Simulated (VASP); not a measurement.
# Au (Fm-3m) in VASP: further runs

Au is run at these levels: LDA; tasks: single point, relaxation of cell and atoms.

Everything below comes from runs of VASP 6.6.1. Logs are shortened: lines on timing, memory, paths and dates and some standing lists are left out, and cuts for length are marked.

## 1. The cell of the first run

Symmetry: Fm-3m, No. 225, cubic system. Conventional cell: a = 4.047 Å, b = 4.047 Å, c = 4.047 Å, α = 90.00°, β = 90.00°, γ = 90.00°. Within 3.8 Å of Au (site symmetry m-3m) lie 12 Au at 2.86 Å.

## 2. Single point, LDA

Contents of INCAR:

```
  PREC = Accurate
  ENCUT = 500
  EDIFF = 1E-6
  ISMEAR = -1
  SIGMA = 0.05
  LREAL = False
  LASPH = True
  NELM = 120
  ALGO = Normal
  ISIF = 2
  LWAVE = False
  LCHARG = True
  GGA = CA
  LELF = True
  LVHAR = True
  NBANDS = 12
  GGA_COMPAT = False
```

Contents of KPOINTS:

```
regular mesh
0
Gamma
  21 21 21
```

Contents of POSCAR:

```
Au
1.0
    0.0000000000      2.0232888078      2.0232888078
    2.0232888078      0.0000000000      2.0232888078
    2.0232888078      2.0232888078      0.0000000000
Au
1
Direct
    0.0000000000      0.0000000000      0.0000000000
```

Potentials or basis: VASP PAW LDA potentials, release 64 (Au).

Started as:

```sh
> cat potpaw_LDA.64/Au/POTCAR > POTCAR
> mpirun -np 1 vasp_std > vasp.out
```

OUTCAR:

```text
PREC = Accurate
   ENCUT = 500
   EDIFF = 1E-6
   ISMEAR = -1
   LREAL = False
   LASPH = True
   NELM = 120
   ISIF = 2
   GGA = CA

 ion  position               nearest neighbor table
   1  0.000  0.000  0.000-

  LATTYP: Found a face centered cubic cell.
 ALAT       =     4.0465776156

  Lattice vectors:

 A1 = (   0.0000000000,   2.0232888078,   2.0232888078)
 A2 = (   2.0232888078,   0.0000000000,   2.0232888078)
 A3 = (   2.0232888078,   2.0232888078,   0.0000000000)

Analysis of symmetry for initial positions (statically):
=====================================================================
 Subroutine PRICEL returns:
 Original cell was already a primitive cell.

 Routine SETGRP: Setting up the symmetry group for a
 face centered cubic supercell.

 Subroutine GETGRP returns: Found 48 space group operations
 (whereof 48 operations were pure point group operations)
 out of a pool of 48 trial point group operations.

The static configuration has the point symmetry O_h .

Analysis of symmetry for dynamics (positions and initial velocities):
=====================================================================
 Subroutine PRICEL returns:
 Original cell was already a primitive cell.

 Routine SETGRP: Setting up the symmetry group for a
 face centered cubic supercell.

 Subroutine GETGRP returns: Found 48 space group operations
 (whereof 48 operations were pure point group operations)
 out of a pool of 48 trial point group operations.

The dynamic configuration has the point symmetry O_h .

 Subroutine INISYM returns: Found 48 space group operations
 (whereof 48 operations are pure point group operations),
 and found     1 'primitive' translations

----------------------------------------------------------------------------------------

                                     Primitive cell

  volume of cell :      16.5655

  direct lattice vectors                    reciprocal lattice vectors
     0.000000000  2.023288808  2.023288808    -0.247122407  0.247122407  0.247122407
     2.023288808  0.000000000  2.023288808     0.247122407 -0.247122407  0.247122407
     2.023288808  2.023288808  0.000000000     0.247122407  0.247122407 -0.247122407

  length of vectors
     2.861362473  2.861362473  2.861362473     0.428028564  0.428028564  0.428028564

  position of ions in fractional coordinates (direct lattice)
     0.000000000  0.000000000  0.000000000

  ion indices of the primitive-cell ions
   primitive index   ion index
                 1           1

----------------------------------------------------------------------------------------

 KPOINTS: regular mesh

Automatic generation of k-mesh.
 Grid dimensions read from file:
 generate k-points for:   21   21   21

 Generating k-lattice:

  Cartesian coordinates                     Fractional coordinates (reciprocal lattice)
    -0.011767734  0.011767734  0.011767734     0.047619048  0.000000000  0.000000000
     0.011767734 -0.011767734  0.011767734     0.000000000  0.047619048  0.000000000
     0.011767734  0.011767734 -0.011767734     0.000000000  0.000000000  0.047619048

  Length of vectors
     0.020382313  0.020382313  0.020382313

  Shift w.r.t. Gamma in fractional coordinates (k-lattice)
     0.000000000  0.000000000  0.000000000

 Subroutine IBZKPT returns following result:
 ===========================================

 Found    286 irreducible k-points:

 Following reciprocal coordinates:
            Coordinates               Weight
  0.000000  0.000000  0.000000      1.000000
  0.047619  0.000000  0.000000      8.000000
  0.095238  0.000000  0.000000      8.000000
  0.142857  0.000000  0.000000      8.000000
  0.190476  0.000000  0.000000      8.000000
  0.238095  0.000000  0.000000      8.000000
[... 16 lines left out ...]
 -0.428571  0.047619  0.000000     24.000000
 -0.380952  0.047619  0.000000     24.000000
 [... further k-points ...]
   k-points           NKPTS =    286   k-points in BZ     NKDIM =    286   number of bands    NBANDS=     12
   number of dos      NEDOS =    301   number of ions     NIONS =      1
   total plane-waves  NPLWV =  13824
   dimension x,y,z NGX =    24 NGY =   24 NGZ =   24
   dimension x,y,z NGXF=    48 NGYF=   48 NGZF=   48
   ions per type =               1
   NGX,Y,Z   is equivalent  to a cutoff of  13.94, 13.94, 13.94 a.u.
   NGXF,Y,Z  is equivalent  to a cutoff of  27.89, 27.89, 27.89 a.u.
 SYSTEM =  unknown system
   PREC   = accura    normal or accurate (medium, high low for compatibility)
   ISTART =      0    job   : 0-new  1-cont  2-samecut
   ICHARG =      2    charge: 1-file 2-atom 10-const
   ISPIN  =      1    spin polarized calculation?
   LNONCOLLINEAR =      F non collinear calculations
   LSORBIT =      F    spin-orbit coupling
   LASPH  =      T    aspherical Exc in radial PAW
   ENCUT  =  500.0 eV  36.75 Ry    6.06 a.u.   5.22  5.22  5.22*2*pi/ulx,y,z
   NELM   =    120;   NELMIN=  2; NELMDL= -5     # of ELM steps
   EDIFF  = 0.1E-05   stopping-criterion for ELM
   LREAL  =      F    real-space projection
   EDIFFG = 0.1E-04   stopping-criterion for IOM
   NSW    =      0    number of steps for IOM
   IBRION =     -1    ionic relax: 0-MD 1-quasi-New 2-CG
   NFREE  =      0    steps in history (QN), initial steepest desc. (CG)
   ISIF   =      2    stress and relaxation
   ISYM   =      2    0-nonsym 1-usesym 2-fastsym
   POTIM  = 0.5000    time-step for ionic-motion
   TEBEG  =    0.0;   TEEND  =   0.0 temperature during run
   PSTRESS=    0.0 pullay stress
   NELECT =      11.0000    total number of electrons
   NUPDOWN=      -1.0000    fix difference up-down
   EMIN   =  10.00;   EMAX   =-10.00  energy-range for DOS
   EFERMI =   0.00;   METHOD = LEGACY
   ISMEAR =    -1;   SIGMA  =   0.05  broadening in eV -4-tet -1-fermi 0-gaus
   EFERMI_NEDOS =   21; number of points for ismear=-14 and -15
   IALGO  =     38    algorithm
   IMIX   =      4    mixing-type and parameters
     AMIX     =   0.40;   BMIX     =  1.00
     AMIX_MAG =   1.60;   BMIX_MAG =  1.00
  volume/ion in A,a.u.               =      16.57       111.79
  Fermi-wavevector in a.u.,A,eV,Ry     =   1.428251  2.699003 27.754534  2.039901
  Thomas-Fermi vector in A             =   2.548333
   LORBIT       =      0    0 simple, 1 ext, 2 COOP (PROOUT), +10 PAW based schemes
   GGA     = CA    functional components
   LHFCALC =     F    Hartree Fock is set to
   AEXX    =    0.0000 exact exchange contribution
   IVDW    =     0    specifies the selected vdW correction
   LEPSILON=     F    determine dielectric tensor
   LRPA    =     F    only Hartree local field effects (RPA)
 non-spin polarized calculation
  energy-cutoff  :      500.00
  volume of cell :       16.57
 maximum number of plane-waves:       440
 NGX is ok and might be reduce to    24

 number of electron      10.9999999 magnetization

 Free energy of the ion-electron system (eV)
  ---------------------------------------------------
  ext. energy  EPLUGINS =         0.00000000
  ---------------------------------------------------
  free energy    TOTEN  =        -4.44549703 eV

  energy without entropy =       -4.44297010  energy(sigma->0) =       -4.44423356

 E-fermi :   9.8196     XC(G=0): -13.1484

 val. band max:        9.7134820499   @ k =   0.4762   0.3810   0.0476
 cond. band min:       9.8201666271   @ k =   0.4762   0.4286   0.0476
 fundamental gap:      0.1066845773
 Fermi energy:         9.8195977077

 k-point     1 :       0.0000    0.0000    0.0000
  band No.  band energies     occupation
      1      -0.4460      2.00000
      2       4.9021      2.00000
      3       4.9021      2.00000
      4       4.9021      2.00000
      5       6.5185      2.00000
      6       6.5185      2.00000
      7      24.2158      0.00000
      8      28.3336      0.00000
      9      28.3336      0.00000
     10      28.3336      0.00000
     11      33.4561      0.00000
     12      38.3545      0.00000

 k-point     2 :       0.0476    0.0000    0.0000
  band No.  band energies     occupation
      1      -0.3644      2.00000
      2       4.8739      2.00000
      3       4.9313      2.00000
      4       4.9313      2.00000
      5       6.5046      2.00000
      6       6.5046      2.00000
      7      24.3193      0.00000
      8      27.8045      0.00000
      9      28.4364      0.00000
     10      28.4364      0.00000
     11      33.9455      0.00000
     12      37.1601      0.00000

 k-point     3 :       0.0952    0.0000    0.0000
  band No.  band energies     occupation
      1      -0.1244      2.00000
      2       4.7985      2.00000
      3       5.0108      2.00000
      4       5.0108      2.00000
      5       6.4721      2.00000
      6       6.4721      2.00000
      7      24.5906      0.00000
      8      26.6171      0.00000
      9      28.7335      0.00000
     10      28.7335      0.00000
     11      34.2392      0.00000
     12      36.3993      0.00000
[... 286 lines left out ...]
 k-point    23 :      -0.4286    0.0476    0.0000
  band No.  band energies     occupation
      1       2.2133      2.00000
      2       4.8593      2.00000
      3       4.9317      2.00000
      4       7.1595      2.00000
      5       7.6256      2.00000
      6       8.6136      2.00000
      7      13.8564      0.00000
      8      23.8610      0.00000
      9      26.6381      0.00000
     10      27.3692      0.00000
     11      34.7229      0.00000
     12      35.0625      0.00000

 k-point    24 :      -0.3810    0.0476    0.0000
  band No.  band energies     occupation
      1       2.1988      2.00000
      2       4.9249      2.00000
      3       4.9862      2.00000
      4       6.5597      2.00000
      5       7.3874      2.00000
      6       8.0052      2.00000
      7      15.4059      0.00000
      8      24.1152      0.00000
      9      26.9316      0.00000
     10      28.1164      0.00000
     11      33.9419      0.00000
     12      34.6439      0.00000

 [... further k-points ...]
[... 5 lines left out ...]
  --------------------------------------------------------------------------------------
  -------------------------------------------------------------------------------------
  Total        0.0543258      0.0543258      0.0543258      0.0000000      0.0000000     -0.0000000
  in kB        5.2542771      5.2542771      5.2542771      0.0000000      0.0000000     -0.0000000
  external PRESSURE =       5.2542771 kB  Pullay stress =       0.0000000 kB

 VOLUME and BASIS-vectors are now :
 -----------------------------------------------------------------------------
  energy-cutoff  :      500.00
  volume of cell :       16.57
      direct lattice vectors                 reciprocal lattice vectors
     0.000000000  2.023288808  2.023288808    -0.247122407  0.247122407  0.247122407
     2.023288808  0.000000000  2.023288808     0.247122407 -0.247122407  0.247122407
     2.023288808  2.023288808  0.000000000     0.247122407  0.247122407 -0.247122407

 POSITION                                       TOTAL-FORCE (eV/Angst)
 -----------------------------------------------------------------------------------
      0.00000      0.00000      0.00000         0.000000      0.000000      0.000000
 -----------------------------------------------------------------------------------
    total drift:                               -0.000000      0.000000     -0.000000

  FREE ENERGIE OF THE ION-ELECTRON SYSTEM (eV)
  ---------------------------------------------------
  free  energy   TOTEN  =        -4.4454970298 eV

  energy  without entropy=       -4.4429701000  energy(sigma->0) =       -4.44423356
```

Wall time 22 s (1 thread of Intel Xeon 8481C, shared host); peak memory 0.17 GiB.

Results:

```
Free energy            : -4.4455 eV
Pressure               : 0.5 GPa
Band gap on the k mesh : zero (an odd number of electrons rules out a gap without spin polarisation)
```

Caveat: spin-orbit coupling is left out, which moves the levels of the heavy elements.

## 3. Relaxation of cell and atoms, LDA

This run uses another cell than the first one, of 16.96 Å³/atom.

Contents of INCAR:

```
SYSTEM = Au
  PREC = Accurate
  ENCUT = 500
  EDIFF = 1E-7
  ISMEAR = -1
  SIGMA = 0.05
  LREAL = .FALSE.
  LASPH = .TRUE.
  NELM = 120
  ALGO = Normal
  ISIF = 3
  LWAVE = .FALSE.
  LCHARG = .FALSE.
  GGA = CA
  IBRION = 2
  NSW = 100
  EDIFFG = -0.003
  GGA_COMPAT = .FALSE.
  NELMIN = 4
```

Contents of KPOINTS:

```
Automatic mesh
0
G
  21 21 21
  0 0 0
```

Contents of POSCAR:

```
Au
1.0
    0.0000000000      2.0391250000      2.0391250000
    2.0391250000      0.0000000000      2.0391250000
    2.0391250000      2.0391250000      0.0000000000
Au
1
Direct
    0.0000000000      0.0000000000      0.0000000000
```

Potentials or basis: VASP PAW LDA potentials, release 64 (Au).

Started as:

```sh
> cat potpaw_LDA.64/Au/POTCAR > POTCAR
> mpirun -np 1 vasp_std > vasp.out
```

It took 44 s on 1 thread of Intel Xeon 8481C, shared host; peak memory 0.18 GiB.

It converged, with:

- Free energy: -4.4459 eV
- Relaxed volume: 16.61 Å³/atom
- Relaxed cell: a = 2.864 Å, b = 2.864 Å, c = 2.864 Å, α = 60.00°, β = 60.00°, γ = 60.00°
- Space group after relaxing (to 0.1 Å): Fm-3m (No. 225)
- Energy gained by relaxing: 4.2 meV/atom
- Ionic steps: 4
- Pressure after relaxing: 0.0 GPa
- Band gap on the k mesh: zero (an odd number of electrons rules out a gap without spin polarisation)

The path:
```
step  energy change (eV)  largest force (eV/Å)  pressure (GPa)  volume (Å³)
   1              0.0000                0.0000           -3.78        16.96
   2              0.0107                0.0000            8.13        15.99
   3             -0.0042                0.0000           -0.05        16.61
   4             -0.0042                0.0000            0.03        16.61
```

Final structure:
```
CELL_PARAMETERS angstrom
0.00000 2.02492 2.02492
2.02492 0.00000 2.02492
2.02492 2.02492 0.00000
ATOMIC_POSITIONS crystal
Au 0.00000 0.00000 0.00000
```

Levels at points of the mesh, in eV from the Fermi level:
| k point | band 4 | band 5 | band 6 | band 7 | band 8 | band 9 |
| --- | --- | --- | --- | --- | --- | --- |
| (0.00, 0.00, 0.00) | -4.90 | -3.29 | -3.29 | 14.40 | 18.51 | 18.51 |

Caveat: spin-orbit coupling is left out, which moves the levels of the heavy elements. LDA usually gives volumes a few per cent too small.

The gap in the log of VASP goes by the Fermi energy; the results here count the filled bands.